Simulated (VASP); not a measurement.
# Fe (P6_3/mmc) in VASP: relaxation of cell and atoms with r2SCAN

Aim: the relaxation of cell and atoms of Fe with r2SCAN.

Everything below comes from runs of VASP 6.6.1. Logs are shortened: lines on timing, memory, paths and dates and some standing lists are left out, and cuts for length are marked.

## (1) The cell of the first run

Symmetry: P6_3/mmc, No. 194, hexagonal system. The conventional cell has a = 2.863 Å, b = 2.863 Å, c = 4.430 Å, α = 90.00°, β = 90.00°, γ = 120.00°. Within 3.6 Å of Fe (site symmetry -6m2) lie 12 Fe at 2.76 to 2.86 Å.

This isn't the form of Fe at room conditions, which is bcc.

## (2) Relaxation of cell and atoms, r2SCAN, collinear spin, ferromagnetic start

Input file POSCAR:

```
Fe
1.0
    2.8633719106      0.0000000000      0.0000000000
   -1.4316859553      2.4797528151      0.0000000000
    0.0000000000      0.0000000000      4.4300854867
Fe
2
Direct
    0.3333333333      0.6666666667      0.2500000000
    0.6666666667      0.3333333333      0.7500000000
```

Input file INCAR.step1:

```
PREC = Accurate
ENCUT = 600
ISMEAR = 0
SIGMA = 0.1
LREAL = F
LASPH = T
NELM = 150
ISPIN = 2
MAGMOM = 3.54 3.54
LMAXMIX = 4
GGA = PE
ALGO = Normal
EDIFF = 1E-4
LWAVE = T
LCHARG = F
```

Input file INCAR.step2:

```
PREC = Accurate
ENCUT = 600
EDIFF = 1E-6
ISMEAR = 0
SIGMA = 0.1
LREAL = F
LASPH = T
NELM = 150
ALGO = Normal
ISIF = 3
LWAVE = F
LCHARG = F
ISPIN = 2
MAGMOM = 3.54 3.54
LORBIT = 11
LMAXMIX = 4
METAGGA = R2SCAN
LMIXTAU = T
IBRION = 2
NSW = 80
EDIFFG = -0.05
ISTART = 1
```

Input file KPOINTS:

```
regular mesh
0
Gamma
  12 12 4
```

Potentials or basis: VASP PAW PBE potentials, release 64 (Fe).

The run is started by

```sh
$ cat potpaw_PBE.64/Fe/POTCAR > POTCAR
$ cp INCAR.step1 INCAR
$ mpirun -np 1 vasp_std > vasp.out
$ cp INCAR.step2 INCAR
$ mpirun -np 1 vasp_std > vasp.out
```

OUTCAR:

```text
PREC = Accurate
   ENCUT = 600
   EDIFF = 1E-6
   ISMEAR = 0
   LREAL = F
   LASPH = T
   NELM = 150
   ISIF = 3
   ISPIN = 2
   LORBIT = 11
   METAGGA = R2SCAN
   IBRION = 2
   NSW = 80
   EDIFFG = -0.05
   ISTART = 1

 ion  position               nearest neighbor table
   1  0.333  0.667  0.250-   2 2.76   2 2.76   2 2.76   2 2.76   2 2.76   2 2.76
   2  0.667  0.333  0.750-   1 2.76   1 2.76   1 2.76   1 2.76   1 2.76   1 2.76

  LATTYP: Found a hexagonal cell.
 ALAT       =     2.8633719106
 C/A-ratio  =     1.5471568574

  Lattice vectors:

 A1 = (   2.8633719106,   0.0000000000,   0.0000000000)
 A2 = (  -1.4316859553,   2.4797528151,   0.0000000000)
 A3 = (   0.0000000000,   0.0000000000,   4.4300854867)

Analysis of symmetry for initial positions (statically):
=====================================================================
 Subroutine PRICEL returns:
 Original cell was already a primitive cell.

 Routine SETGRP: Setting up the symmetry group for a
 hexagonal supercell.

 Subroutine GETGRP returns: Found 24 space group operations
 (whereof 12 operations were pure point group operations)
 out of a pool of 24 trial point group operations.

The static configuration has the point symmetry D_3d.
 The point group associated with its full space group is D_6h.

Analysis of symmetry for dynamics (positions and initial velocities):
=====================================================================
 Subroutine PRICEL returns:
 Original cell was already a primitive cell.

 Routine SETGRP: Setting up the symmetry group for a
 hexagonal supercell.

 Subroutine GETGRP returns: Found 24 space group operations
 (whereof 12 operations were pure point group operations)
 out of a pool of 24 trial point group operations.

The dynamic configuration has the point symmetry D_3d.
 The point group associated with its full space group is D_6h.

Analysis of structural, dynamic, and magnetic symmetry:
=====================================================================
 Subroutine PRICEL returns:
 Original cell was already a primitive cell.

 Routine SETGRP: Setting up the symmetry group for a
 hexagonal supercell.

 Subroutine GETGRP returns: Found 24 space group operations
 (whereof 12 operations were pure point group operations)
 out of a pool of 24 trial point group operations.

The overall configuration has the point symmetry D_3d.
 The point group associated with its full space group is D_6h.

 Subroutine INISYM returns: Found 24 space group operations
 (whereof 12 operations are pure point group operations),
 and found     1 'primitive' translations

----------------------------------------------------------------------------------------

                                     Primitive cell

  volume of cell :      31.4556

  direct lattice vectors                    reciprocal lattice vectors
     2.863371911  0.000000000  0.000000000     0.349238601  0.201633000  0.000000000
    -1.431685955  2.479752815  0.000000000     0.000000000  0.403266001  0.000000000
     0.000000000  0.000000000  4.430085487     0.000000000  0.000000000  0.225729278

  length of vectors
     2.863371911  2.863371911  4.430085487     0.403266001  0.403266001  0.225729278

  position of ions in fractional coordinates (direct lattice)
     0.333333333  0.666666667  0.250000000
     0.666666667  0.333333333  0.750000000

  ion indices of the primitive-cell ions
   primitive index   ion index
                 1           1
                 2           2

----------------------------------------------------------------------------------------

 KPOINTS: regular mesh

Automatic generation of k-mesh.
 Grid dimensions read from file:
 generate k-points for:   12   12    4

 Generating k-lattice:

  Cartesian coordinates                     Fractional coordinates (reciprocal lattice)
     0.029103217  0.016802750  0.000000000     0.083333333  0.000000000  0.000000000
     0.000000000  0.033605500  0.000000000     0.000000000  0.083333333  0.000000000
     0.000000000  0.000000000  0.056432320     0.000000000  0.000000000  0.250000000

  Length of vectors
     0.033605500  0.033605500  0.056432320

  Shift w.r.t. Gamma in fractional coordinates (k-lattice)
     0.000000000  0.000000000  0.000000000

 Subroutine IBZKPT returns following result:
 ===========================================

 Found     57 irreducible k-points:

 Following reciprocal coordinates:
            Coordinates               Weight
  0.000000  0.000000  0.000000      1.000000
  0.083333  0.000000  0.000000      6.000000
  0.166667  0.000000  0.000000      6.000000
  0.250000  0.000000  0.000000      6.000000
  0.333333  0.000000  0.000000      6.000000
  0.416667  0.000000  0.000000      6.000000
[... 16 lines left out ...]
  0.250000  0.000000  0.250000     12.000000
  0.333333  0.000000  0.250000     12.000000
 [... further k-points ...]
   k-points           NKPTS =     57   k-points in BZ     NKDIM =     57   number of bands    NBANDS=     16
   number of dos      NEDOS =    301   number of ions     NIONS =      2
   total plane-waves  NPLWV =  20736
   dimension x,y,z NGX =    24 NGY =   24 NGZ =   36
   dimension x,y,z NGXF=    48 NGYF=   48 NGZF=   72
   ions per type =               2
   NGX,Y,Z   is equivalent  to a cutoff of  13.93, 13.93, 13.51 a.u.
   NGXF,Y,Z  is equivalent  to a cutoff of  27.87, 27.87, 27.02 a.u.
 SYSTEM =  unknown system
   PREC   = accura    normal or accurate (medium, high low for compatibility)
   ISTART =      1    job   : 0-new  1-cont  2-samecut
   ICHARG =      0    charge: 1-file 2-atom 10-const
   ISPIN  =      2    spin polarized calculation?
   LNONCOLLINEAR =      F non collinear calculations
   LSORBIT =      F    spin-orbit coupling
   LASPH  =      T    aspherical Exc in radial PAW
   ENCUT  =  600.0 eV  44.10 Ry    6.64 a.u.   5.72  5.72  8.85*2*pi/ulx,y,z
   NELM   =    150;   NELMIN=  2; NELMDL=  0     # of ELM steps
   EDIFF  = 0.1E-05   stopping-criterion for ELM
   LREAL  =      F    real-space projection
   EDIFFG = -.5E-01   stopping-criterion for IOM
   NSW    =     80    number of steps for IOM
   IBRION =      2    ionic relax: 0-MD 1-quasi-New 2-CG
   NFREE  =      1    steps in history (QN), initial steepest desc. (CG)
   ISIF   =      3    stress and relaxation
   ISYM   =      2    0-nonsym 1-usesym 2-fastsym
   POTIM  = 0.5000    time-step for ionic-motion
   TEBEG  =    0.0;   TEEND  =   0.0 temperature during run
   PSTRESS=    0.0 pullay stress
   NELECT =      16.0000    total number of electrons
   NUPDOWN=      -1.0000    fix difference up-down
   EMIN   =  10.00;   EMAX   =-10.00  energy-range for DOS
   EFERMI =   0.00;   METHOD = LEGACY
   ISMEAR =     0;   SIGMA  =   0.10  broadening in eV -4-tet -1-fermi 0-gaus
   EFERMI_NEDOS =   21; number of points for ismear=-14 and -15
   IALGO  =     38    algorithm
   IMIX   =      4    mixing-type and parameters
     AMIX     =   0.40;   BMIX     =  1.00
     AMIX_MAG =   1.60;   BMIX_MAG =  1.00
  volume/ion in A,a.u.               =      15.73       106.14
  Fermi-wavevector in a.u.,A,eV,Ry     =   1.306819  2.469530 23.235698  1.707776
  Thomas-Fermi vector in A             =   2.437595
   LORBIT       =     11    0 simple, 1 ext, 2 COOP (PROOUT), +10 PAW based schemes
   METAGGA = R2SCAN    functional components
   LHFCALC =     F    Hartree Fock is set to
   AEXX    =    0.0000 exact exchange contribution
   IVDW    =     0    specifies the selected vdW correction
   LEPSILON=     F    determine dielectric tensor
   LRPA    =     F    only Hartree local field effects (RPA)
 conjugate gradient relaxation of ions
 spin polarized calculation
 Gauss-broadening in eV      SIGMA  =   0.10
  energy-cutoff  :      600.00
  volume of cell :       31.46
 maximum number of plane-waves:      1085
 NGX is ok and might be reduce to    24
   NGX = 11   NGY = 11   NGZ = 17

--------------------------------------- Ionic step        1  -------------------------------------------

 number of electron      16.0000000 magnetization       6.1623447

 Free energy of the ion-electron system (eV)
  ---------------------------------------------------
  ext. energy  EPLUGINS =         0.00000000
  ---------------------------------------------------
  free energy    TOTEN  =       -27.66361330 eV

  energy without entropy =      -27.65003487  energy(sigma->0) =      -27.65682409

 E-fermi :   3.8871     XC(G=0): -12.3065

 val. band max:        3.8710672306   @ k =   0.1667   0.0833   0.2500
 cond. band min:       3.8872976949   @ k =   0.1667   0.0000   0.2500
 fundamental gap:      0.0162304642
 Fermi energy:         3.8871336259

 spin component 1

 k-point     1 :       0.0000    0.0000    0.0000
  band No.  band energies     occupation
      1      -4.0085      1.00000
      2      -1.1512      1.00000
      3       0.0331      1.00000
      4       0.0332      1.00000
      5       0.2406      1.00000
      6       0.2407      1.00000
[... 8 lines left out ...]
     15      21.6276      0.00000
     16      21.9985      0.00000
[... 420 lines left out ...]
  band No.  band energies     occupation
      1      -1.5339      1.00000
      2      -0.8768      1.00000
      3      -0.5629      1.00000
      4      -0.2995      1.00000
      5       0.0623      1.00000
      6       0.4409      1.00000
[... 8 lines left out ...]
     15      14.5901      0.00000
     16      16.2448      0.00000

 [... further k-points ...]

 spin component 2

 k-point     1 :       0.0000    0.0000    0.0000
  band No.  band energies     occupation
      1      -4.4063      1.00000
      2       0.7812      1.00000
      3       3.3316      1.00000
      4       3.9721      0.11478
      5       4.1079      0.00090
      6       4.1080      0.00089
[... 8 lines left out ...]
     15      23.3699      0.00000
     16      23.3699      0.00000
[... 420 lines left out ...]
  band No.  band energies     occupation
      1      -1.0896      1.00000
      2       1.5048      1.00000
      3       2.3818      1.00000
      4       2.9019      1.00000
      5       3.7738      0.94554
      6       4.1948      0.00001
[... 8 lines left out ...]
     15      15.8103      0.00000
     16      17.4159      0.00000

 [... further k-points ...]

------------------------ aborting loop because EDIFF is reached ----------------------------------------

  FORCE on cell =-STRESS in cart. coord.  units (eV):
  Direction    XX          YY          ZZ          XY          YZ          ZX
  --------------------------------------------------------------------------------------
  -------------------------------------------------------------------------------------
  Total       -5.2542868     -5.2542868     -2.8665473      0.0000000      0.0000000      0.0000000
  in kB     -267.6246436   -267.6246436   -146.0062438      0.0000000      0.0000000      0.0000000
  external PRESSURE =    -227.0851770 kB  Pullay stress =       0.0000000 kB
[... 237 lines left out ...]
  energy  without entropy=      -28.4001746626  energy(sigma->0) =      -28.40511295

--------------------------------------- Ionic step        8  -------------------------------------------

 number of electron      15.9999998 magnetization       5.5159741

 Free energy of the ion-electron system (eV)
  ---------------------------------------------------
  ext. energy  EPLUGINS =         0.00000000
  ---------------------------------------------------
  free energy    TOTEN  =       -28.41231224 eV

  energy without entropy =      -28.40261857  energy(sigma->0) =      -28.40746541

 E-fermi :   5.6534     XC(G=0): -13.8069

 val. band max:        5.6278646930   @ k =   0.0833   0.0833   0.5000
 cond. band min:       5.6557310731   @ k =   0.3333   0.2500   0.0000
 fundamental gap:      0.0278663801
 Fermi energy:         5.6533716524

 spin component 1

 k-point     1 :       0.0000    0.0000    0.0000
  band No.  band energies     occupation
      1      -3.2310      1.00000
      2       0.1000      1.00000
      3       2.2260      1.00000
      4       2.3409      1.00000
      5       2.3410      1.00000
      6       2.5678      1.00000
[... 8 lines left out ...]
     15      30.4174      0.00000
     16      30.4174      0.00000
[... 420 lines left out ...]
  band No.  band energies     occupation
      1      -0.1523      1.00000
      2       0.5933      1.00000
      3       1.0686      1.00000
      4       1.5720      1.00000
      5       2.6096      1.00000
      6       2.6461      1.00000
[... 8 lines left out ...]
     15      19.2838      0.00000
     16      22.9276      0.00000

 [... further k-points ...]

 spin component 2

 k-point     1 :       0.0000    0.0000    0.0000
  band No.  band energies     occupation
      1      -3.6321      1.00000
      2       1.4496      1.00000
      3       4.2341      1.00000
      4       5.0335      1.00000
      5       5.9565      0.00001
      6       5.9565      0.00001
[... 8 lines left out ...]
     15      28.2538      0.00000
     16      30.1137      0.00000
[... 420 lines left out ...]
  band No.  band energies     occupation
      1       0.3469      1.00000
      2       2.5342      1.00000
      3       3.6109      1.00000
      4       4.5025      1.00000
      5       5.1100      1.00000
      6       5.9363      0.00003
[... 8 lines left out ...]
     15      20.5243      0.00000
     16      24.1763      0.00000

 [... further k-points ...]

------------------------ aborting loop because EDIFF is reached ----------------------------------------

  FORCE on cell =-STRESS in cart. coord.  units (eV):
  Direction    XX          YY          ZZ          XY          YZ          ZX
  --------------------------------------------------------------------------------------
  -------------------------------------------------------------------------------------
  Total       -0.0001414     -0.0001414      0.0143107     -0.0000000      0.0000000      0.0000000
  in kB       -0.0093355     -0.0093355      0.9450599     -0.0000000      0.0000000      0.0000000
  external PRESSURE =       0.3087963 kB  Pullay stress =       0.0000000 kB
[... 17 lines left out ...]
  FREE ENERGIE OF THE ION-ELECTRON SYSTEM (eV)
  ---------------------------------------------------
  free  energy   TOTEN  =       -28.4123122447 eV

  energy  without entropy=      -28.4026185658  energy(sigma->0) =      -28.40746541

 reached required accuracy - stopping structural energy minimisation

 total charge

# of ion       s       p       d       tot
------------------------------------------
    1        0.480   0.519   6.159   7.158
    2        0.480   0.519   6.159   7.158
--------------------------------------------------
tot          0.959   1.038  12.319  14.316

 magnetization (x)

# of ion       s       p       d       tot
------------------------------------------
    1       -0.011  -0.078   2.890   2.802
    2       -0.011  -0.078   2.890   2.802
--------------------------------------------------
tot         -0.022  -0.156   5.781   5.603
```

It took 14 min on 1 thread of AMD EPYC 9R45 (Zen 5), shared host; peak memory 0.19 GiB.

Results:

- Free energy: -28.4123 eV
- Relaxed volume: 12.13 Å³/atom
- Relaxed cell: a = 2.529 Å, b = 2.529 Å, c = 4.381 Å, α = 90.00°, β = 90.00°, γ = 120.00°
- Space group after relaxing (to 0.1 Å): P6_3/mmc (No. 194)
- Energy gained by relaxing: 374.3 meV/atom
- Ionic steps: 8
- Pressure after relaxing: 0.0 GPa
- Net moment: 5.52 μB per cell
- Site moments: Fe +2.80 μB
- Valence electrons inside the program's atomic spheres: Fe 7.16

Stress tensor (GPa, compression positive):
```
0.00 0.00 0.00
0.00 0.00 0.00
0.00 0.00 0.09
```

Step by step:
```
step  energy change (eV)  largest force (eV/Å)  pressure (GPa)  volume (Å³)
   1              0.0000                0.0000          -22.71        31.46
   2             -0.6198                0.0000           17.75        22.33
   3             -0.6926                0.0000            0.19        24.18
   4             -0.6941                0.0000            1.61        23.98
   5             -0.7462                0.0000            2.31        23.96
   6             -0.7464                0.0000            2.43        23.96
   7             -0.7464                0.0000           -2.26        24.58
   8             -0.7487                0.0000            0.03        24.26
```

Final structure:
```
CELL_PARAMETERS angstrom
2.52862 0.00000 0.00000
-1.26431 2.18985 0.00000
0.00000 0.00000 4.38142
ATOMIC_POSITIONS crystal
Fe 0.33333 0.66667 0.25000
Fe 0.66667 0.33333 0.75000
```

Levels at points of the mesh, in eV from the Fermi level:
Spin up:
```csv
k point,band 7,band 8,band 9,band 10,band 11,band 12,band 13,band 14,band 15,band 16
"(0.00, 0.00, 0.00)",-3.09,-2.63,-2.63,-1.80,-1.80,-1.02,4.82,22.12,24.76,24.76
"(0.50, 0.00, 0.00)",-2.67,-1.71,-1.32,-1.22,1.00,3.03,8.57,9.22,11.50,12.72
"(0.00, 0.00, 0.50)",-3.33,-3.33,-2.07,-2.07,-2.07,-2.07,12.50,12.50,22.77,22.77
"(0.50, 0.00, 0.50)",-1.62,-1.62,-1.26,-1.26,1.30,1.30,6.72,6.72,17.48,17.48
```
Spin down:
| k point | band 3 | band 4 | band 5 | band 6 | band 7 | band 8 |
| --- | --- | --- | --- | --- | --- | --- |
| (0.00, 0.00, 0.00) | -1.42 | -0.62 | 0.30 | 0.30 | 0.63 | 0.63 |
| (0.50, 0.00, 0.00) | -2.32 | -1.70 | -0.06 | 0.06 | 0.88 | 2.82 |
| (0.00, 0.00, 0.50) | -1.28 | -1.28 | 0.35 | 0.35 | 0.35 | 0.35 |
| (0.50, 0.00, 0.50) | -1.71 | -1.71 | 0.42 | 0.42 | 1.85 | 1.85 |

Caveat: the volume moved by over 15 % at a fixed basis, so the end points are rough; the PAW data sets were made with another functional, which shifts forces and pressure a little.
